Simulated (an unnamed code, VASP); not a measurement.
## FePt in VASP and in the unnamed code

```
CELL_PARAMETERS angstrom
-1.88293 -1.88293 -3.81393
-1.88293 -3.81393 -1.88293
-3.81393 -1.88293 -1.88293
ATOMIC_POSITIONS crystal
Fe 0.00000 0.00000 0.00000
Pt 0.50000 0.50000 0.50000
```

Alike in both runs: task single point; functional PBE; k mesh 18 × 18 × 18; occupations gaussian, width 0.1 eV; no spin polarisation.

```csv
,VASP,unnamed code
version,VASP 6.6.1,unnamed code
potentials or method,"VASP PAW PBE potentials, release 64 (Fe, Pt)","scalar-relativistic, plane waves, PAW"
plane-wave cutoff (eV),520,420
valence electrons in the cell,18,34
```

```tsv
	VASP	unnamed code	unnamed code less VASP
gap on the k mesh at the Fermi level (eV)	none	none	-
pressure (GPa)	-15.0	-14.8	+0.21
```

A gap of «none» marks a metal or a gap that the smearing closes. VASP's potentials hold 18 valence electrons a cell and the unnamed code's 34, so a difference there can come from the potentials and not from the codes.

Spin-orbit coupling is off throughout.

Cost of the runs:

- unnamed code: 11 s of wall time on 1 thread of an AMD EPYC 7R43 (Zen 3), started by `dft run input.yaml --threads 1 --pin off --max-ram 2560MiB --backend cpu --events-out ev --progress --plain --runs-dir out`.

Each run was timed once on a host shared with other jobs, which can slow it. A time includes anything else that the run computed. The unnamed code was a development build. These times show the scale of the cost.
